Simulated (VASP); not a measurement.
A run of VASP 6.6.1 is set up as follows.

File INCAR:

```
PREC = Accurate ; ENCUT = 600
EDIFF = 1E-6 ; ISMEAR = 0
SIGMA = 0.02 ; LREAL = False
LASPH = True ; NELM = 120
ALGO = Normal ; ISIF = 2
LWAVE = False ; LCHARG = True
GGA = PS ; LELF = True
LVHAR = True ; NBANDS = 11
GGA_COMPAT = False
```

KPOINTS

```
regular mesh
0
Gamma
  6 6 6
```

The input POSCAR:

```
MgSe
1.0
    0.0000000000      2.9388459886      2.9388459886
    2.9388459886      0.0000000000      2.9388459886
    2.9388459886      2.9388459886      0.0000000000
Mg Se
1 1
Direct
    0.0000000000      0.0000000000      0.0000000000
    0.2500000000      0.2500000000      0.2500000000
```

Potentials or basis: VASP PAW PBE potentials, release 64 (Mg, Se).

Run with:

```bash
$ cat potpaw_PBE.64/Mg/POTCAR potpaw_PBE.64/Se/POTCAR > POTCAR
$ mpirun -np 1 vasp_std > vasp.out
```

Q: Predict the pressure.

A: 1.5 GPa.

Q: Predict the band gap on the k mesh.

A: 2.65 eV, direct.

Caveat: the cell differs from its parent crystal (strained cell); the PAW data sets were made with another functional, which shifts forces and pressure a little.

Run time: the PBEsol single point behind this (2 atoms in its input) took 19 s of wall time on one MPI rank of Intel Xeon 8259CL. The host was shared, so the time is rough.
